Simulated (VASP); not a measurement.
# Y (P6_3/mmc) in VASP: further runs, part 2 of 3

VASP 6.6.1. Earlier steps stand in the parts before.

### 3 Single point, PBE, collinear spin (28.56 Å³/atom)

This run uses another cell than the first one, of 28.56 Å³/atom.

INCAR reads:

```
PREC     = Accurate       # precision mode
ENCUT    = 520            # plane-wave cutoff, eV
EDIFF    = 1E-6           # SCF threshold, eV
ISMEAR   = -1             # smearing method
SIGMA    = 0.05           # smearing width, eV
LREAL    = False          # projectors in reciprocal space
LASPH    = True           # aspherical terms in the spheres
NELM     = 150            # most SCF steps
ALGO     = Normal         # electronic algorithm
ISIF     = 2              # what is computed and relaxed
LWAVE    = False          # write WAVECAR
LCHARG   = True           # write CHGCAR
ISPIN    = 2              # spin polarisation
MAGMOM   = 1 1 1 1        # initial moments
LORBIT   = 11             # projections on sites
LMAXMIX  = 4              # l up to which the mixer works
GGA      = PE             # functional
LELF     = True           # ELF
LVHAR    = True         
NBANDS   = 34             # bands
```

KPOINTS reads:

```
regular mesh
0
Gamma
  11 11 3
```

POSCAR reads:

```
Y
1.0
    3.4516265436      0.0000000000      0.0000000000
   -1.7258132718      2.9891962711      0.0000000000
    0.0000000000      0.0000000000     11.0711830006
Y
4
Direct
    0.0000000000      0.0000000000      0.0000000000
    0.0000000000      0.0000000000      0.5000000000
    0.3333333333      0.6666666667      0.2500000000
    0.6666666667      0.3333333333      0.7500000000
```

Potentials or basis: VASP PAW PBE potentials, release 64 (Y_sv).

On the command line:

```sh
> cat potpaw_PBE.64/Y_sv/POTCAR > POTCAR
> mpirun -np 1 vasp_std > vasp.out
```

OUTCAR:

```text
PREC = Accurate
   ENCUT = 520
   EDIFF = 1E-6
   ISMEAR = -1
   LREAL = False
   LASPH = True
   NELM = 150
   ISIF = 2
   ISPIN = 2
   LORBIT = 11
   GGA = PE

 ion  position               nearest neighbor table
   1  0.000  0.000  0.000-   3 3.41   4 3.41   3 3.41   4 3.41   4 3.41   3 3.41
   2  0.000  0.000  0.500-   3 3.41   4 3.41   3 3.41   4 3.41   4 3.41   3 3.41
   3  0.333  0.667  0.250-   1 3.41   2 3.41   1 3.41   2 3.41   1 3.41   2 3.41
   4  0.667  0.333  0.750-   1 3.41   2 3.41   1 3.41   2 3.41   1 3.41   2 3.41

  LATTYP: Found a hexagonal cell.
 ALAT       =     3.4516265436
 C/A-ratio  =     3.2075263244

  Lattice vectors:

 A1 = (   3.4516265436,   0.0000000000,   0.0000000000)
 A2 = (  -1.7258132718,   2.9891962711,   0.0000000000)
 A3 = (   0.0000000000,   0.0000000000,  11.0711830006)

Analysis of symmetry for initial positions (statically):
=====================================================================
 Subroutine PRICEL returns:
 Original cell was already a primitive cell.

 Routine SETGRP: Setting up the symmetry group for a
 hexagonal supercell.

 Subroutine GETGRP returns: Found 24 space group operations
 (whereof 12 operations were pure point group operations)
 out of a pool of 24 trial point group operations.

The static configuration has the point symmetry D_3d.
 The point group associated with its full space group is D_6h.

Analysis of symmetry for dynamics (positions and initial velocities):
=====================================================================
 Subroutine PRICEL returns:
 Original cell was already a primitive cell.

 Routine SETGRP: Setting up the symmetry group for a
 hexagonal supercell.

 Subroutine GETGRP returns: Found 24 space group operations
 (whereof 12 operations were pure point group operations)
 out of a pool of 24 trial point group operations.

The dynamic configuration has the point symmetry D_3d.
 The point group associated with its full space group is D_6h.

Analysis of structural, dynamic, and magnetic symmetry:
=====================================================================
 Subroutine PRICEL returns:
 Original cell was already a primitive cell.

 Routine SETGRP: Setting up the symmetry group for a
 hexagonal supercell.

 Subroutine GETGRP returns: Found 24 space group operations
 (whereof 12 operations were pure point group operations)
 out of a pool of 24 trial point group operations.

The overall configuration has the point symmetry D_3d.
 The point group associated with its full space group is D_6h.

 Subroutine INISYM returns: Found 24 space group operations
 (whereof 12 operations are pure point group operations),
 and found     1 'primitive' translations

----------------------------------------------------------------------------------------

                                     Primitive cell

  volume of cell :     114.2279

  direct lattice vectors                    reciprocal lattice vectors
     3.451626544  0.000000000  0.000000000     0.289718481  0.167269043  0.000000000
    -1.725813272  2.989196271  0.000000000     0.000000000  0.334538086  0.000000000
     0.000000000  0.000000000 11.071183001     0.000000000  0.000000000  0.090324584
[... 88 lines left out ...]
   EDIFF  = 0.1E-05   stopping-criterion for ELM
   LREAL  =      F    real-space projection
   EDIFFG = 0.1E-04   stopping-criterion for IOM
   NSW    =      0    number of steps for IOM
   IBRION =     -1    ionic relax: 0-MD 1-quasi-New 2-CG
   NFREE  =      0    steps in history (QN), initial steepest desc. (CG)
   ISIF   =      2    stress and relaxation
   ISYM   =      2    0-nonsym 1-usesym 2-fastsym
   POTIM  = 0.5000    time-step for ionic-motion
   TEBEG  =    0.0;   TEEND  =   0.0 temperature during run
   PSTRESS=    0.0 pullay stress
   NELECT =      44.0000    total number of electrons
   NUPDOWN=      -1.0000    fix difference up-down
   EMIN   =  10.00;   EMAX   =-10.00  energy-range for DOS
   EFERMI =   0.00;   METHOD = LEGACY
   ISMEAR =    -1;   SIGMA  =   0.05  broadening in eV -4-tet -1-fermi 0-gaus
   EFERMI_NEDOS =   21; number of points for ismear=-14 and -15
   IALGO  =     38    algorithm
   IMIX   =      4    mixing-type and parameters
     AMIX     =   0.40;   BMIX     =  1.00
     AMIX_MAG =   1.60;   BMIX_MAG =  1.00
  volume/ion in A,a.u.               =      28.56       192.71
  Fermi-wavevector in a.u.,A,eV,Ry     =   1.191155  2.250957 19.304632  1.418850
  Thomas-Fermi vector in A             =   2.327223
   LORBIT       =     11    0 simple, 1 ext, 2 COOP (PROOUT), +10 PAW based schemes
   GGA     = PE    functional components
   LHFCALC =     F    Hartree Fock is set to
   AEXX    =    0.0000 exact exchange contribution
   IVDW    =     0    specifies the selected vdW correction
   LEPSILON=     F    determine dielectric tensor
   LRPA    =     F    only Hartree local field effects (RPA)
 spin polarized calculation
  energy-cutoff  :      520.00
  volume of cell :      114.23
 maximum number of plane-waves:      3111
 NGX is ok and might be reduce to    28

 number of electron      44.0000001 magnetization      -0.0016143

 number of electron      44.0000001 magnetization       0.0002868

 Free energy of the ion-electron system (eV)
  ---------------------------------------------------
  ext. energy  EPLUGINS =         0.00000000
  ---------------------------------------------------
  free energy    TOTEN  =       -25.46913218 eV

  energy without entropy =      -25.43168460  energy(sigma->0) =      -25.45040839

 E-fermi :   3.7428     XC(G=0):  -9.9790

 val. band max:        3.7355129011   @ k =   0.1818   0.1818   0.3333
 cond. band min:       3.7651983910   @ k =   0.2727  -0.0000   0.0000
 fundamental gap:      0.0296854899
 Fermi energy:         3.7427805276

 spin component 1

 k-point     1 :       0.0000    0.0000    0.0000
  band No.  band energies     occupation
      1     -38.6322      1.00000
      2     -38.5726      1.00000
      3     -38.5702      1.00000
      4     -38.5097      1.00000
      5     -19.0928      1.00000
      6     -18.6696      1.00000
[... 877 lines left out ...]
     33       7.2615      0.00000
     34       7.4396      0.00000

 [... further k-points ...]

 spin component 2

 k-point     1 :       0.0000    0.0000    0.0000
  band No.  band energies     occupation
      1     -38.6322      1.00000
      2     -38.5726      1.00000
      3     -38.5702      1.00000
      4     -38.5097      1.00000
      5     -19.0927      1.00000
      6     -18.6696      1.00000
[... 877 lines left out ...]
     33       7.2615      0.00000
     34       7.4396      0.00000

 [... further k-points ...]

------------------------ aborting loop because EDIFF is reached ----------------------------------------

  FORCE on cell =-STRESS in cart. coord.  units (eV):
  Direction    XX          YY          ZZ          XY          YZ          ZX
  --------------------------------------------------------------------------------------
  -------------------------------------------------------------------------------------
  Total        4.1819621      4.1819621      4.3645351      0.0000000      0.0000000      0.0000000
  in kB       58.6568068     58.6568068     61.2176014      0.0000000      0.0000000      0.0000000
  external PRESSURE =      59.5104050 kB  Pullay stress =       0.0000000 kB

 VOLUME and BASIS-vectors are now :
 -----------------------------------------------------------------------------
  energy-cutoff  :      520.00
  volume of cell :      114.23
      direct lattice vectors                 reciprocal lattice vectors
     3.451626544  0.000000000  0.000000000     0.289718481  0.167269043  0.000000000
    -1.725813272  2.989196271  0.000000000     0.000000000  0.334538086  0.000000000
     0.000000000  0.000000000 11.071183001     0.000000000  0.000000000  0.090324584

 POSITION                                       TOTAL-FORCE (eV/Angst)
 -----------------------------------------------------------------------------------
      0.00000      0.00000      0.00000        -0.000000      0.000000      0.000000
      0.00000      0.00000      5.53559        -0.000000      0.000000      0.000000
     -0.00000      1.99280      2.76780        -0.000000      0.000000     -0.000000
      1.72581      0.99640      8.30339         0.000000     -0.000000      0.000000
 -----------------------------------------------------------------------------------
    total drift:                                0.000000     -0.000000      0.000000

  FREE ENERGIE OF THE ION-ELECTRON SYSTEM (eV)
  ---------------------------------------------------
  free  energy   TOTEN  =       -25.4691321812 eV

  energy  without entropy=      -25.4316845991  energy(sigma->0) =      -25.45040839

 total charge

# of ion       s       p       d       f       tot
--------------------------------------------------
    1        2.302   6.231   1.082   0.010   9.625
    2        2.302   6.231   1.082   0.010   9.625
    3        2.305   6.243   1.069   0.010   9.627
    4        2.305   6.243   1.069   0.010   9.627
--------------------------------------------------
tot          9.214  24.949   4.302   0.041  38.506

 magnetization (x)

# of ion       s       p       d       f       tot
--------------------------------------------------
    1        0.000   0.000   0.000   0.000   0.000
    2        0.000   0.000   0.000   0.000   0.000
    3       -0.000   0.000   0.000   0.000   0.000
    4       -0.000   0.000   0.000   0.000   0.000
--------------------------------------------------
tot          0.000   0.000   0.000   0.000   0.000
```

It took 5.5 min on 1 thread of Intel Xeon Platinum 8488C (Sapphire Rapids), shared host; peak memory 0.4 GiB.

What came out:

```
Free energy                                           : -25.4691 eV
Pressure                                              : 6.0 GPa
Band gap on the k mesh                                : zero (filled and empty bands overlap)
Net moment                                            : 0.00 μB per cell
Valence electrons inside the program's atomic spheres : Y 9.62, 9.63 (each value once)
```

Caveat: the cell stands under pressure.

### 4 Single point, PBE, collinear spin (35.05 Å³/atom)

This run uses another cell than the first one, of 35.05 Å³/atom.

INCAR reads:

```
SYSTEM = Y
ALGO = Normal ; EDIFF = 1E-6
ENCUT = 520 ; GGA = PE
ISIF = 2 ; ISMEAR = -1
ISPIN = 2 ; LASPH = .TRUE.
LCHARG = .FALSE. ; LMAXMIX = 4
LORBIT = 11 ; LREAL = .FALSE.
LWAVE = .FALSE. ; MAGMOM = 1 1 1 1
NBANDS = 34 ; NELM = 150
PREC = Accurate ; SIGMA = 0.05
```

KPOINTS reads:

```
k-points
0
G
  11 11 3
  0 0 0
```

POSCAR reads:

```
Y
1.0
    3.6954797591      0.0000000000      0.0000000000
   -1.8477398796      3.2003793506      0.0000000000
    0.0000000000      0.0000000000     11.8533486088
Y
4
Direct
    0.0000000000      0.0000000000      0.0000000000
    0.0000000000      0.0000000000      0.5000000000
    0.3333333333      0.6666666667      0.2500000000
    0.6666666667      0.3333333333      0.7500000000
```

On the command line:

```sh
> cat potpaw_PBE.64/Y_sv/POTCAR > POTCAR
> mpirun -np 1 vasp_std > vasp.out
```

Run time: 4.8 min. Hardware: 1 thread of AMD EPYC 9R45 (Zen 5), shared host; peak memory 0.41 GiB.

It converged, with:

| Property | Result |
| --- | --- |
| Free energy | -25.6313 eV |
| Pressure | -2.7 GPa |
| Band gap on the k mesh | zero (filled and empty bands overlap) |
| Net moment | 0.00 μB per cell |
| Valence electrons inside the program's atomic spheres | Y 9.35 |

Levels at points of the mesh, in eV from the Fermi level:
Spin up:
```tsv
k point	band 18	band 19	band 20	band 21	band 22	band 23	band 24	band 25	band 26	band 27
(0.00, 0.00, 0.00)	-3.30	-3.29	-1.83	0.55	0.77	0.82	1.55	1.55	1.60	1.60
```
Spin down:
| k point | band 19 | band 20 | band 21 | band 22 | band 23 | band 24 | band 25 | band 26 |
| --- | --- | --- | --- | --- | --- | --- | --- | --- |
| (0.00, 0.00, 0.00) | -3.29 | -1.83 | 0.55 | 0.77 | 0.82 | 1.55 | 1.55 | 1.60 |

(Part 2 of 3 ends here.)

The gap in the log of VASP goes by the Fermi energy; the results here count the filled bands.